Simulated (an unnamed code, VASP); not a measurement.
Two plane-wave programs on Al2Cu

The input INCAR:

```
PREC = Accurate
ENCUT = 520
EDIFF = 1E-6
ISMEAR = 0
SIGMA = 0.1
LREAL = Auto
LASPH = T
NELM = 60
ALGO = Normal
ISIF = 2
LWAVE = F
LCHARG = F
LDIPOL = T
IDIPOL = 3
DIPOL = 0.5 0.5 0.494
GGA = PS
NBANDS = 66
```

KPOINTS

```
Automatic mesh
0
Gamma
  7 7 1
```

File POSCAR:

```
Al2Cu
1.0
    4.8770547117      0.0000000000      0.0000000000
    1.1947847446      4.7284407657      0.0000000000
    0.0000000000      0.0000000000     25.9381230057
Cu Al
6 12
Direct
    0.9016126206      0.9016126206      0.2891496813
    0.7048378618      0.7048378618      0.3616237721
    0.5080631029      0.5080631029      0.4340978628
    0.3112883441      0.3112883441      0.5065719536
    0.1145135853      0.1145135853      0.5790460444
    0.9177388265      0.9177388265      0.6515201352
    0.3659255337      0.0472856181      0.3022935885
    0.2405249486      0.5591648643      0.3484798648
    0.8505108593      0.1691507749      0.3747676793
    0.3623901054      0.0437501898      0.4209539556
    0.9723760161      0.6537361005      0.4472417700
    0.8469754310      0.1656153466      0.4934280464
    0.4569613416      0.7756012573      0.5197158608
    0.9688405878      0.6502006722      0.5659021372
    0.5788264984      0.2601865828      0.5921899516
    0.4534259133      0.7720658290      0.6383762279
    0.0634118240      0.3820517396      0.6646640424
    0.5752910702      0.2566511545      0.7108503187
```

Input for the unnamed code:

```yaml
crystal:
  lattice:
    - [4.8770547117, 0.0, 0.0]
    - [1.1947847446, 4.7284407657, 0.0]
    - [0.0, 0.0, 25.9381230057]
  atoms:
    - { symbol: Cu, position: [0.9016126206, 0.9016126206, 0.2891496813] }
    - { symbol: Al, position: [0.3659255337, 0.0472856181, 0.3022935885] }
    - { symbol: Al, position: [0.2405249486, 0.5591648643, 0.3484798648] }
    - { symbol: Cu, position: [0.7048378618, 0.7048378618, 0.3616237721] }
    - { symbol: Al, position: [0.8505108593, 0.1691507749, 0.3747676793] }
    - { symbol: Al, position: [0.3623901054, 0.0437501898, 0.4209539556] }
    - { symbol: Cu, position: [0.5080631029, 0.5080631029, 0.4340978628] }
    - { symbol: Al, position: [0.9723760161, 0.6537361005, 0.44724177] }
    - { symbol: Al, position: [0.846975431, 0.1656153466, 0.4934280464] }
    - { symbol: Cu, position: [0.3112883441, 0.3112883441, 0.5065719536] }
    - { symbol: Al, position: [0.4569613416, 0.7756012573, 0.5197158608] }
    - { symbol: Al, position: [0.9688405878, 0.6502006722, 0.5659021372] }
    - { symbol: Cu, position: [0.1145135853, 0.1145135853, 0.5790460444] }
    - { symbol: Al, position: [0.5788264984, 0.2601865828, 0.5921899516] }
    - { symbol: Al, position: [0.4534259133, 0.772065829, 0.6383762279] }
    - { symbol: Cu, position: [0.9177388265, 0.9177388265, 0.6515201352] }
    - { symbol: Al, position: [0.063411824, 0.3820517396, 0.6646640424] }
    - { symbol: Al, position: [0.5752910702, 0.2566511545, 0.7108503187] }
basis:
  ecutwfc: 420
kpoints:
  mp_grid: { grid: [7, 7, 1] }
hamiltonian:
  xc: pbesol
scf:
  occupations: { method: gaussian, width: 0.1 }
output:
  forces: true
  stress: true
  eigenvalues: true
  write_density: true
  write_potential: true
  elf: true
  volumetric_format: npy
efield:
  axis: 3
  dipole_correction: true
  ramp_width: 0.04
```

Alike in both runs: task single point; functional PBEsol; k mesh 7 × 7 × 1; occupations gaussian, width 0.1 eV; no spin polarisation.

|  | VASP | unnamed code |
| --- | --- | --- |
| version | VASP 6.6.1 | unnamed code |
| potentials or method | VASP PAW PBE potentials, release 64 (Cu, Al) | scalar-relativistic, plane waves, PAW |
| plane-wave cutoff (eV) | 520 | 420 |
| valence electrons in the cell | 102 | 150 |

```csv
,VASP,unnamed code,unnamed code less VASP
gap on the k mesh at the Fermi level (eV),none,none,-
rms of the force components (eV/Å),0.191,0.193,+0.0027
```

VASP's potentials were made for PBE, not for PBEsol. A gap of «none» marks a metal or a gap that the smearing closes. With one functional, cell and mesh, what is left measures potentials, basis and numerics. VASP's potentials hold 102 valence electrons a cell and the unnamed code's 150, so a difference there can come from the potentials and not from the codes. The unnamed code's warnings: xc potential rough in thin density.

Run times:

|  | unnamed code | VASP |
| --- | --- | --- |
| wall time | 91 s | not given |
| run on | 2 threads | 1 core |
| processor | Intel Xeon 6975P-C (Granite Rapids) | AMD EPYC 9R45 (Zen 5) |
| launch command | `dft run input.yaml --threads 2 --pin off --max-ram 5120MiB --backend cpu --events-out ev --progress --plain --runs-dir out` | `mpirun -np 1 vasp_std > vasp.out` |

Each run was timed once on a shared host, so it is rough. A run may also have computed things that aren't shown. The unnamed code was a development build.
